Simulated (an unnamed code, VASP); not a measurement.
**One calculation of AlGa3N4, two programs**

File INCAR:

```
SYSTEM = AlGa3N4
PREC     = Accurate       ! precision mode
ENCUT    = 520            ! plane-wave cutoff, eV
EDIFF    = 1E-7           ! SCF threshold, eV
ISMEAR   = 0              ! smearing method
SIGMA    = 0.05           ! smearing width, eV
LREAL    = .FALSE.        ! projectors in reciprocal space
LASPH    = .TRUE.         ! aspherical terms in the spheres
NELM     = 60             ! most SCF steps
ALGO     = Normal         ! electronic algorithm
ISIF     = 2              ! what is computed and relaxed
LWAVE    = .FALSE.        ! write WAVECAR
LCHARG   = .FALSE.        ! write CHGCAR
NBANDS   = 41             ! bands
```

The input KPOINTS:

```
regular mesh
0
G
  6 6 6
  0 0 0
```

The input POSCAR:

```
AlGa3N4
1.0
    4.6522963993      0.0710099401      0.0710099401
    0.0710099401      4.6522963993      0.0710099401
    0.0710099401      0.0710099401      4.6522963993
Al Ga N
1 3 4
Direct
    0.0000000000      0.0000000000      0.0000000000
    0.5000000000      0.5000000000      0.0000000000
    0.5000000000      0.0000000000      0.5000000000
    0.0000000000      0.5000000000      0.5000000000
    0.7548078379      0.7548078379      0.2451921621
    0.7548078379      0.2451921621      0.7548078379
    0.2451921621      0.7548078379      0.7548078379
    0.2451921621      0.2451921621      0.2451921621
```

Input for the unnamed code:

```yaml
crystal:
  lattice:
    - [4.6522963993, 0.0710099401, 0.0710099401]
    - [0.0710099401, 4.6522963993, 0.0710099401]
    - [0.0710099401, 0.0710099401, 4.6522963993]
  atoms:
    - { symbol: Al, position: [0.0, 0.0, 0.0] }
    - { symbol: Ga, position: [0.5, 0.5, 0.0] }
    - { symbol: Ga, position: [0.5, 0.0, 0.5] }
    - { symbol: Ga, position: [0.0, 0.5, 0.5] }
    - { symbol: "N", position: [0.7548078379, 0.7548078379, 0.2451921621] }
    - { symbol: "N", position: [0.7548078379, 0.2451921621, 0.7548078379] }
    - { symbol: "N", position: [0.2451921621, 0.7548078379, 0.7548078379] }
    - { symbol: "N", position: [0.2451921621, 0.2451921621, 0.2451921621] }
basis:
  ecutwfc: 520.0
kpoints:
  mp_grid: { grid: [6, 6, 6] }
hamiltonian:
  xc: lda
  pseudopotentials: { kind: paw, paw: { folder: soft_1 } }
scf:
  occupations: { method: gaussian, width: 0.05 }
output:
  forces: true
  stress: true
  eigenvalues: true
```

Alike in both runs: task single point; functional LDA; k mesh 6 × 6 × 6; occupations gaussian, width 0.05 eV; no spin polarisation.

|  | VASP | unnamed code |
| --- | --- | --- |
| version | VASP 6.6.1 | unnamed code |
| potentials or method | VASP PAW LDA potentials, release 64 (Al, Ga_d, N) | scalar-relativistic, plane waves, PAW |
| plane-wave cutoff (eV) | 520 | 520 |
| valence electrons in the cell | 62 | 62 |

The unnamed code gave:

| Quantity | Value |
| --- | --- |
| gap on the k mesh at the Fermi level (eV) | 1.44 |
| least direct gap on the mesh (eV) | 1.44 |
| pressure (GPa) | -21.6 |
| traceless stress, the component that is largest in VASP (GPa) | -3.84 |
| rms of the force components (eV/Å) | 0.026 |

Task: What did VASP give for the same quantities?

Result: gap on the k mesh at the Fermi level (eV): 1.45; least direct gap on the mesh (eV): 1.45; pressure (GPa): -21.1; traceless stress, the component that is largest in VASP (GPa): -3.91; rms of the force components (eV/Å): 0.035.

The unnamed code warns that its potentials were made for another functional, while VASP's fit it. LDA's correlation is that of Perdew and Zunger in VASP and of Perdew and Wang (1992) in the unnamed code. Atom by atom the forces differ by 0.012 eV/Å (rms over components).

Run times:

- unnamed code: 7.2 s of wall time on 2 threads of an Arm Neoverse V2, started by `dft run input.yaml --threads 2 --pin off --max-ram 4096MiB --backend cpu --events-out ev --progress --plain --runs-dir out`.

Each time is that of a single run on a shared host, so it is rough. A time includes anything else that the run computed. The unnamed code was a development build. These times show the scale of the cost.
